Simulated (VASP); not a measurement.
Wanted: the native input for a VASP 6.6.1 run.

| Item | Value |
| --- | --- |
| Task | single point |
| Functional | PBEsol |
| Potentials or basis | VASP PAW PBE potentials, release 64 (Si, W_sv) |
| Cutoff | 500 eV |
| k mesh | 6 × 6 × 4 |
| Occupations | gaussian, width 0.1 eV |
| Spin | no spin polarisation |
| Dipole correction | no |
| Further INCAR settings | ALGO = Normal; EDIFF = 1e-06; NBANDS = 43 |

The structure of Si2W lies in POSCAR:

```
Si2W
1.0
    4.6168523800      0.0000000000      0.0000000000
   -2.3084261900      3.9983114500      0.0000000000
    0.0000000000      0.0000000000      6.6532220000
Si W
6 3
Direct
    0.8363740000      0.6727480000      0.5000000000
    0.1636260000      0.8363740000      0.8333333300
    0.6727480000      0.8363740000      0.1666666700
    0.1636260000      0.3272520000      0.5000000000
    0.8363740000      0.1636260000      0.8333333300
    0.3272520000      0.1636260000      0.1666666700
    0.0000000000      0.5000000000      0.1666666700
    0.5000000000      0.5000000000      0.8333333300
    0.5000000000      0.0000000000      0.5000000000
```

One way to write it, as run:

INCAR

```
SYSTEM = Si2W
PREC     = Accurate       ! precision mode
ENCUT    = 500            ! plane-wave cutoff, eV
EDIFF    = 1E-6           ! SCF threshold, eV
ISMEAR   = 0              ! smearing method
SIGMA    = 0.1            ! smearing width, eV
LREAL    = .FALSE.        ! projectors in reciprocal space
LASPH    = .TRUE.         ! aspherical terms in the spheres
NELM     = 120            ! most SCF steps
ALGO     = Normal         ! electronic algorithm
ISIF     = 2              ! what is computed and relaxed
LWAVE    = .FALSE.        ! write WAVECAR
LCHARG   = .TRUE.         ! write CHGCAR
GGA      = PS             ! functional
LELF     = .TRUE.         ! ELF
LVHAR    = .TRUE.       
NBANDS   = 43             ! bands
GGA_COMPAT= .FALSE.
```

KPOINTS

```
Automatic mesh
0
G
  6 6 4
  0 0 0
```

Potentials or basis: VASP PAW PBE potentials, release 64 (Si, W_sv).

Command:

```bash
$ cat potpaw_PBE.64/Si/POTCAR potpaw_PBE.64/W_sv/POTCAR > POTCAR
$ mpirun -np 1 vasp_std > vasp.out
```

Results of the run:

```
Pressure               : -5.3 GPa
Largest force          : 0.034 eV/Å
Band gap on the k mesh : 0.01 eV (least direct gap 0.63 eV)
```

Caveat: the cell stands under tension; the PAW data sets were made with another functional, which shifts forces and pressure a little; spin-orbit coupling is left out, which moves the levels of the heavy elements.

Wall time 2.3 min on 1 thread of Intel Xeon 8481C, on a shared host, peak memory 0.28 GiB.
